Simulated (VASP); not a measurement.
# AgBr (Fm-3m) in VASP: notebook, part 2 of 2

VASP 6.6.1. The steps go on from the part before.

## (3) Single point, HSE06

This run uses another cell than the first one, of 24.78 Å³/atom.

The input, POSCAR:

```
AgBr
1.0
    0.0000000000      2.9152201946      2.9152201946
    2.9152201946      0.0000000000      2.9152201946
    2.9152201946      2.9152201946      0.0000000000
Ag Br
1 1
Direct
    0.0000000000      0.0000000000      0.0000000000
    0.5000000000      0.5000000000      0.5000000000
```

The input, INCAR.step1:

```
SYSTEM = AgBr
PREC = Accurate
ENCUT = 400
EDIFF = 1E-5
ISMEAR = -1
SIGMA = 0.02
LREAL = .FALSE.
LASPH = .TRUE.
NELM = 120
ALGO = Normal
ISIF = 2
LWAVE = .TRUE.
LCHARG = .FALSE.
GGA = PE
NBANDS = 16
GGA_COMPAT = .FALSE.
```

The input, INCAR.step2:

```
SYSTEM = AgBr
PREC = Accurate
ENCUT = 400
EDIFF = 1E-6
ISMEAR = -1
SIGMA = 0.02
LREAL = .FALSE.
LASPH = .TRUE.
NELM = 120
ALGO = Normal
ISIF = 2
LWAVE = .FALSE.
LCHARG = .FALSE.
GGA = PE
LHFCALC = .TRUE.
HFSCREEN = 0.2079
PRECFOCK = Normal
ISTART = 1
NBANDS = 16
GGA_COMPAT = .FALSE.
```

The input, KPOINTS:

```
regular mesh
0
G
  6 6 6
  0 0 0
```

Potentials or basis: VASP PAW PBE potentials, release 64 (Ag, Br).

Command:

```sh
> cat potpaw_PBE.64/Ag/POTCAR potpaw_PBE.64/Br/POTCAR > POTCAR
> cp INCAR.step1 INCAR
> mpirun -np 1 vasp_std > vasp.out
> cp INCAR.step2 INCAR
> mpirun -np 1 vasp_std > vasp.out
```

OUTCAR:

```text
SYSTEM = AgBr
   PREC = Accurate
   ENCUT = 400
   EDIFF = 1E-6
   ISMEAR = -1
   LREAL = .FALSE.
   LASPH = .TRUE.
   NELM = 120
   ISIF = 2
   GGA = PE
   LHFCALC = .TRUE.
   HFSCREEN = 0.2079
   PRECFOCK = Normal
   ISTART = 1

 ion  position               nearest neighbor table
   1  0.000  0.000  0.000-   2 2.92   2 2.92   2 2.92   2 2.92   2 2.92   2 2.92
   2  0.500  0.500  0.500-   1 2.92   1 2.92   1 2.92   1 2.92   1 2.92   1 2.92

  LATTYP: Found a face centered cubic cell.
 ALAT       =     5.8304403892

  Lattice vectors:

 A1 = (   0.0000000000,   2.9152201946,   2.9152201946)
 A2 = (   2.9152201946,   0.0000000000,   2.9152201946)
 A3 = (   2.9152201946,   2.9152201946,   0.0000000000)

Analysis of symmetry for initial positions (statically):
=====================================================================
 Subroutine PRICEL returns:
 Original cell was already a primitive cell.

 Routine SETGRP: Setting up the symmetry group for a
 face centered cubic supercell.

 Subroutine GETGRP returns: Found 48 space group operations
[... 159 lines left out ...]
  free energy    TOTEN  =        -6.10245770 eV

  energy without entropy =       -6.10245770  energy(sigma->0) =       -6.10245770

 E-fermi :   2.6434     XC(G=0):  -7.9539

 val. band max:        2.1425641741   @ k =   0.5000   0.0000   0.0000
 cond. band min:       4.1582534912   @ k =   0.0000   0.0000   0.0000
 fundamental gap:      2.0156893170
 Fermi energy:         2.6433526998

 k-point     1 :       0.0000    0.0000    0.0000
  band No.  band energies     occupation
      1     -13.6521      2.00000
      2      -1.0184      2.00000
      3      -1.0184      2.00000
      4      -0.9865      2.00000
      5      -0.9865      2.00000
      6      -0.9865      2.00000
[... 281 lines left out ...]
      3      -1.8108      2.00000
      4      -1.5204      2.00000
      5      -0.6392      2.00000
      6      -0.6267      2.00000
[... 8 lines left out ...]
     15      17.3322      0.00000
     16      18.5822      0.00000

------------------------ aborting loop because EDIFF is reached ----------------------------------------

  FORCE on cell =-STRESS in cart. coord.  units (eV):
  Direction    XX          YY          ZZ          XY          YZ          ZX
  --------------------------------------------------------------------------------------
  -------------------------------------------------------------------------------------
  Total       -0.0990348     -0.0990348     -0.0990348     -0.0000000     -0.0000000      0.0000000
  in kB       -3.2022433     -3.2022433     -3.2022433     -0.0000000     -0.0000000      0.0000000
  external PRESSURE =      -3.2022433 kB  Pullay stress =       0.0000000 kB

 VOLUME and BASIS-vectors are now :
 -----------------------------------------------------------------------------
  energy-cutoff  :      400.00
  volume of cell :       49.55
      direct lattice vectors                 reciprocal lattice vectors
     0.000000000  2.915220195  2.915220195    -0.171513631  0.171513631  0.171513631
     2.915220195  0.000000000  2.915220195     0.171513631 -0.171513631  0.171513631
     2.915220195  2.915220195  0.000000000     0.171513631  0.171513631 -0.171513631

 POSITION                                       TOTAL-FORCE (eV/Angst)
 -----------------------------------------------------------------------------------
      0.00000      0.00000      0.00000         0.000000      0.000000      0.000000
      2.91522      2.91522      2.91522         0.000000     -0.000000     -0.000000
 -----------------------------------------------------------------------------------
    total drift:                                0.000004      0.000003      0.000003

  FREE ENERGIE OF THE ION-ELECTRON SYSTEM (eV)
  ---------------------------------------------------
  free  energy   TOTEN  =        -6.1024576999 eV

  energy  without entropy=       -6.1024576999  energy(sigma->0) =       -6.10245770
```

Wall time 30 min (1 thread of Intel Xeon Platinum 8259CL at 2.50GHz (Skylake/Cascade Lake), shared host); peak memory 0.29 GiB.

What came out:

```yaml
Free_energy: -6.1025 eV
Pressure: -0.3 GPa
Band_gap_on_the_k_mesh: 2.02 eV (least direct gap 3.68 eV)
```

Caveat: the PAW data sets were made with another functional, which shifts forces and pressure a little. A k mesh can miss the band edges.

## (4) Single point, PBE, non-collinear spin, zero start, spin-orbit coupling

The input, INCAR:

```
PREC = Accurate ; ENCUT = 630
EDIFF = 1E-6 ; ISMEAR = -1
SIGMA = 0.02 ; LREAL = F
LASPH = T ; NELM = 200
ALGO = Normal ; ISIF = 2
LWAVE = F ; LCHARG = T
MAGMOM = 0 0 0 0 0 0 ; LORBIT = 11
LSORBIT = T ; GGA_COMPAT = F
LORBMOM = T ; LMAXMIX = 4
GGA = PE ; LVHAR = T
NBANDS = 38
```

The input, KPOINTS:

```
regular mesh
0
Gamma
  8 8 8
```

The input, POSCAR:

```
AgBr
1.0
    0.0000000000      2.8927622870      2.8927622870
    2.8927622870      0.0000000000      2.8927622870
    2.8927622870      2.8927622870      0.0000000000
Ag Br
1 1
Direct
    0.0000000000      0.0000000000      0.0000000000
    0.5000000000      0.5000000000      0.5000000000
```

Potentials or basis: VASP PAW PBE potentials, release 64 (Ag_sv_GW, Br).

Command:

```sh
> cat potpaw_PBE.64/Ag_sv_GW/POTCAR potpaw_PBE.64/Br/POTCAR > POTCAR
> mpirun -np 1 vasp_ncl > vasp.out
```

It took 3.2 min on 1 thread of Intel Xeon Platinum 8259CL at 2.50GHz (Skylake/Cascade Lake), shared host; peak memory 0.45 GiB.

The run converged. Its results:

* Free energy: -3.3519 eV
* Pressure: 1.0 GPa
* Net moment: 0.00 μB per cell
* Valence electrons inside the program's atomic spheres: Ag 16.75; Br 4.83

Moments on the atoms (μB; x, y, z):
```
Ag  0.00 0.00 0.00
Br  0.00 0.00 0.00
```

## (5) The runs side by side

| level | potentials or basis | spin | cell | k mesh | cutoff (eV) | grid for exact exchange (PRECFOCK) | share of exact exchange | screening parameter | gap on the mesh (eV) | pressure (GPa) |
| --- | --- | --- | --- | --- | --- | --- | --- | --- | --- | --- |
| PBE | VASP PAW PBE potentials, release 64 (Ag_sv_GW, Br) | off | a = 4.091 Å, angles 60.0°, 2 atoms | 8 × 8 × 8 | 630 | - | - | - | 0.68 | 1.1 |
| HSE06 | VASP PAW PBE potentials, release 64 (Ag, Br) | off | a = 4.123 Å, angles 60.0°, 2 atoms | 6 × 6 × 6 | 400 | Normal | 0.25 | 0.2079 1/Å | 2.02 | -0.3 |
| PBE | VASP PAW PBE potentials, release 64 (Ag_sv_GW, Br) | non-collinear, zero start, SOC | a = 4.091 Å, angles 60.0°, 2 atoms | 8 × 8 × 8 | 630 | - | - | - | - | 1.0 |

Alike in all rows: task single point; smearing fermi-dirac 0.02 eV.

Caveats: semilocal functionals underestimate gaps, and a narrow one can read as zero (at least some runs); the PAW data sets were made with another functional, which shifts forces and pressure a little (at least some runs).

Absolute energies hang on the potentials; compare differences alone.
